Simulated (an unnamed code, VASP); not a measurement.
MgF2 in VASP and in the unnamed code

POSCAR

```
MgF2
1.0
    4.6220162608      0.0000000000      0.0000000000
    0.0000000000      4.6220162608      0.0000000000
    0.0000000000      0.0000000000      3.0461115451
Mg F
2 4
Direct
    0.0000000000      0.0000000000      0.0000000000
    0.5000000000      0.5000000000      0.5000000000
    0.3029506050      0.3029506050      0.0000000000
    0.1970493950      0.8029506050      0.5000000000
    0.6970493950      0.6970493950      0.0000000000
    0.8029506050      0.1970493950      0.5000000000
```

Contents of INCAR.step1:

```
PREC     = Accurate       # precision mode
ENCUT    = 660            # plane-wave cutoff, eV
ISMEAR   = 0              # smearing method
SIGMA    = 0.01           # smearing width, eV
LREAL    = F              # projectors in reciprocal space
LASPH    = T              # aspherical terms in the spheres
NELM     = 120            # most SCF steps
NBANDS   = 25             # bands
GGA      = PE             # functional
ALGO     = Normal         # electronic algorithm
EDIFF    = 1E-5           # SCF threshold, eV
LWAVE    = T              # write WAVECAR
LCHARG   = F              # write CHGCAR
GGA_COMPAT= F
```

INCAR.step2

```
PREC     = Accurate       # precision mode
ENCUT    = 660            # plane-wave cutoff, eV
EDIFF    = 1E-6           # SCF threshold, eV
ISMEAR   = 0              # smearing method
SIGMA    = 0.01           # smearing width, eV
LREAL    = F              # projectors in reciprocal space
LASPH    = T              # aspherical terms in the spheres
NELM     = 120            # most SCF steps
ALGO     = Normal         # electronic algorithm
ISIF     = 2              # what is computed and relaxed
LWAVE    = F              # write WAVECAR
LCHARG   = F              # write CHGCAR
METAGGA  = R2SCAN         # meta-GGA
LMIXTAU  = T            
NBANDS   = 25             # bands
ISTART   = 1            
GGA_COMPAT= F
```

The input KPOINTS:

```
Automatic mesh
0
Gamma
  6 6 8
```

Input for the unnamed code:

```yaml
crystal:
  lattice:
    - [4.6220162608, 0.0, 0.0]
    - [0.0, 4.6220162608, 0.0]
    - [0.0, 0.0, 3.0461115451]
  atoms:
    - { symbol: Mg, position: [0.0, 0.0, 0.0] }
    - { symbol: Mg, position: [0.5, 0.5, 0.5] }
    - { symbol: F, position: [0.302950605, 0.302950605, 0.0] }
    - { symbol: F, position: [0.197049395, 0.802950605, 0.5] }
    - { symbol: F, position: [0.697049395, 0.697049395, 0.0] }
    - { symbol: F, position: [0.802950605, 0.197049395, 0.5] }
kpoints:
  mp_grid: { grid: [6, 6, 8] }
  band_path:
    path:
      - [0.0, 0.0, 0.0]
      - [0.0, 0.5, 0.0]
      - [0.5, 0.5, 0.0]
      - [0.0, 0.0, 0.5]
      - [0.0, 0.5, 0.5]
      - [0.5, 0.5, 0.5]
    npoints: 1
hamiltonian:
  xc: r2scan
scf:
  occupations: { method: fixed }
  n_extra_bands: 5
output:
  forces: true
  stress: true
  eigenvalues: true
```

Alike in both runs: task single point; functional r2SCAN; k mesh 6 × 6 × 8; no spin polarisation.

```csv
,VASP,unnamed code
version,VASP 6.6.1,unnamed code
potentials or method,"VASP PAW PBE potentials, release 64 (Mg, F)","plane waves, PAW"
plane-wave cutoff (eV),660,500
occupations,"gaussian, width 0.01 eV",fixed
valence electrons in the cell,32,48
```

|  | VASP | unnamed code | unnamed code less VASP |
| --- | --- | --- | --- |
| gap on the k mesh at the Fermi level (eV) | 8.03 | 8.07 | +0.037 |
| pressure (GPa) | -1.5 | 0.0 | +1.46 |
| traceless stress, the component that is largest in VASP (GPa) | -0.09 | 0.00 | +0.092 |
| rms of the force components (eV/Å) | 0.003 | 0.000 | -0.0032 |

VASP's potentials were made for PBE, not for r2SCAN. Atom by atom the forces differ by 0.003 eV/Å (rms over components). VASP's potentials hold 32 valence electrons a cell and the unnamed code's 48, so a difference there can come from the potentials and not from the codes.

Run times:

- unnamed code: 4.2 s of wall time on 2 threads of an AMD EPYC 7R13 (Zen 3), started by `dft run input.yaml --threads 2 --pin off --max-ram 20275MiB --backend cpu --events-out ev --progress --plain --runs-dir out`.

Each run was timed once on a host shared with other jobs, which can slow it. A time includes anything else that the run computed. The unnamed code was a development build. These times show the scale of the cost.
